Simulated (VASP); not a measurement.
A run of VASP 6.6.1 is set up as follows.

The input INCAR:

```
SYSTEM = CoO
ALGO = Normal
EDIFF = 1E-8
ENCUT = 600
GGA = PE
IBRION = 6
ISIF = 3
ISMEAR = 0
ISPIN = 2
LASPH = .TRUE.
LCHARG = .FALSE.
LDAU = .TRUE.
LDAUJ = 0 0
LDAUL = 2 -1
LDAUPRINT = 1
LDAUTYPE = 2
LDAUU = 3.32 0
LMAXMIX = 4
LORBIT = 11
LREAL = .FALSE.
LWAVE = .FALSE.
MAGMOM = 2.84 0.26
NELM = 150
NFREE = 2
NSW = 1
POTIM = 0.015
PREC = Accurate
SIGMA = 0.01
```

The input KPOINTS:

```
k-points
0
G
  3 3 3
  0 0 0
```

POSCAR

```
CoO
1.0
   -1.4988479147      1.4988479147      2.2653713856
    1.4988479147     -1.4988479147      2.2653713856
    1.4988479147      1.4988479147     -2.2653713856
Co O
1 1
Direct
    0.0000000000      0.0000000000      0.0000000000
    0.5000000000      0.5000000000      0.0000000000
```

Potentials or basis: VASP PAW PBE potentials, release 64 (Co, O).

Launch:

```bash
$ cat potpaw_PBE.64/Co/POTCAR potpaw_PBE.64/O/POTCAR > POTCAR
$ mpirun -np 1 vasp_std > vasp.out
```

**Question.** Predict the Voigt bulk modulus.

**Answer.** 158 GPa.

**Question.** Predict the highest phonon frequency at Γ, LO-TO splitting left out.

**Answer.** 254 cm⁻¹.

**Question.** What does it give for the net moment?

**Answer.** 3.00 μB per cell.

**Question.** What does it give for the site moments?

**Answer.** Co +2.73; O +0.22 μB.

Phonon frequencies in cm⁻¹ (negative: imaginary):
| q point | frequencies |
| --- | --- |
| (0.000, 0.000, 0.000) | 0 0 0 149 254 254 |

Pressure term: the pressures along x, y and z are −3.7, −3.7 and −2.8 GPa, from OUTCAR's first "in kB" line. VASP's IBRION = 6 tables leave the pressure out of the nine constants of the upper-left block (C11, C12, …, C33). This is a convention, and it matters only for a stressed cell: the moduli and the test of stability need the slopes of stress against strain, which include it. So each of those nine had the mean of the pressures along its two axes added, and the others, such as C44, are unchanged. For a stress that isn't hydrostatic this is approximate, and the constants may still be off by about 0.93 GPa. That makes C11 336 GPa in place of 340, and the Voigt bulk modulus 158 GPa in place of 161.

Caveat: the k points lie up to 0.84 Å⁻¹ apart; the cell is under stress, which shifts elastic constants; a cell with one magnetic atom can't hold antiferromagnetic order, which such compounds often take. The state reached can hang on the start; a lower one may exist.

The PBE+U elastic-constant run behind this (2 atoms in its input) took 3.2 min of wall time on one MPI rank of AMD EPYC 7R13 (Zen 3). The host was shared, so the time is rough.
